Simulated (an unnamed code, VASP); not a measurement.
# One calculation of N, two programs

File INCAR:

```
PREC     = Accurate       # precision mode
ENCUT    = 520            # plane-wave cutoff, eV
EDIFF    = 1E-7           # SCF threshold, eV
ISMEAR   = 0              # smearing method
SIGMA    = 0.005          # smearing width, eV
LREAL    = F              # projectors in reciprocal space
LASPH    = T              # aspherical terms in the spheres
NELM     = 120            # most SCF steps
ALGO     = Normal         # electronic algorithm
ISIF     = 2              # what is computed and relaxed
LWAVE    = F              # write WAVECAR
LCHARG   = F              # write CHGCAR
GGA      = PE             # functional
IVDW     = 12             # dispersion correction
IBRION   = 2              # ionic algorithm
NSW      = 100            # ionic steps
EDIFFG   = -0.01          # ionic threshold
ISYM     = 0            
GGA_COMPAT= F            
NELMIN   = 4            
NELMDL   = -8
```

Contents of KPOINTS:

```
Automatic mesh
0
Gamma
  1 1 1
```

Contents of POSCAR:

```
N
1.0
   14.0000000000      0.0000000000      0.0000000000
    0.0000000000     14.5000000000      0.0000000000
    0.0000000000      0.0000000000     15.0000000000
N
2
Direct
    0.5009633264      0.4994906331      0.4639244556
    0.4990366736      0.5005093669      0.5360755444
```

Input for the unnamed code:

```yaml
crystal:
  lattice:
    - [14.0, 0.0, 0.0]
    - [0.0, 14.5, 0.0]
    - [0.0, 0.0, 15.0]
  atoms:
    - { symbol: "N", position: [0.5009633264, 0.4994906331, 0.4639244556] }
    - { symbol: "N", position: [0.4990366736, 0.5005093669, 0.5360755444] }
  symmetry: { detect: false }
basis:
  ecutwfc: 420
kpoints:
  mp_grid: { grid: [1, 1, 1] }
hamiltonian:
  xc: pbe
  dispersion: d3bj
scf:
  occupations: { method: gaussian, width: 0.005 }
output:
  forces: true
  eigenvalues: true
relax:
  adjacent_minimum: "off"
  f_tol: 0.01
  max_steps: 120
```

Alike in both runs: task relaxation of the atoms; functional PBE; dispersion D3(BJ); k mesh 1 × 1 × 1; occupations gaussian, width 0.005 eV; no spin polarisation.

```csv
,VASP,unnamed code
version,VASP 6.6.1,unnamed code
potentials or method,"VASP PAW PBE potentials, release 64 (N)","scalar-relativistic, plane waves, PAW"
plane-wave cutoff (eV),520,420
valence electrons in the cell,10,10
```

VASP gave:

| Item | Value |
| --- | --- |
| gap on the k mesh at the Fermi level, each at its own relaxed structure (eV) | 8.07 |

Q: Estimate the unnamed code's values.

A: gap on the k mesh at the Fermi level, each at its own relaxed structure (eV): 8.24.

Noted on VASP's run: the standard files for N, O and F lose accuracy on very short bonds.

Run times:

- unnamed code: 8.6 s of wall time on 4 threads of an Arm Neoverse V2, started by `dft run input.yaml --threads 4 --pin off --max-ram 11264MiB --backend cpu --events-out ev --progress --plain --runs-dir out`.

Each run was timed once on a shared host, so it is rough. The unnamed code's time covers its whole relaxation, of 5 steps. The unnamed code was a development build.
